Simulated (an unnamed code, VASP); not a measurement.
Mg2Ge3N in VASP and in the unnamed code

```
Mg Ge N
1.0
     3.12278    0.00000    0.00000
    -1.56139    2.70441    0.00000
     0.00000    0.00000   12.13323
Mg Ge N
2 3 1
Direct
  0.66667 0.33333 0.30725
  0.33333 0.66667 0.69275
  0.66667 0.33333 0.88861
  0.33333 0.66667 0.11139
  0.00000 0.00000 0.50000
  0.00000 0.00000 0.00000
```

Change from the starting cell: species swapped into the Li2AgF3 type (P-3m1, No. 164).

Alike in both runs: functional PBE; k mesh 12 × 12 × 4; occupations gaussian, width 0.1 eV; no spin polarisation.

The unnamed code relaxed the structure, and its values are those at the end. VASP's run is a single point on that final structure, the one shown.

|  | VASP | unnamed code |
| --- | --- | --- |
| version | VASP 6.6.1 | unnamed code |
| potentials or method | VASP PAW PBE potentials, release 64 (Mg, Ge_d, N) | scalar-relativistic, plane waves, PAW |
| plane-wave cutoff (eV) | 520 | 420 |
| valence electrons in the cell | 51 | 67 |

The unnamed code gave:

| Item | Value |
| --- | --- |
| gap on the k mesh at the Fermi level (eV) | none |
| pressure (GPa) | 0.0 |
| rms of the force components (eV/Å) | 0.001 |

Estimate VASP's values.

gap on the k mesh at the Fermi level (eV): none; pressure (GPa): 0.0; rms of the force components (eV/Å): 0.010.

A gap of «none» marks a metal or a gap that the smearing closes. VASP's potentials hold 51 valence electrons a cell and the unnamed code's 67, so a difference there can come from the potentials and not from the codes.

Time and hardware:

- unnamed code: 293 s of wall time on 1 thread of an Intel Xeon at 2.5 GHz (Skylake/Cascade Lake), started by `dft run input.yaml --threads 1 --pin off --max-ram 2560MiB --backend cpu --events-out ev --progress --plain --runs-dir out`.

Each time is that of a single run on a host shared with other jobs, which can slow it. The unnamed code's time covers its whole relaxation, of 9 steps. The unnamed code was a development build. These times show the scale of the cost.
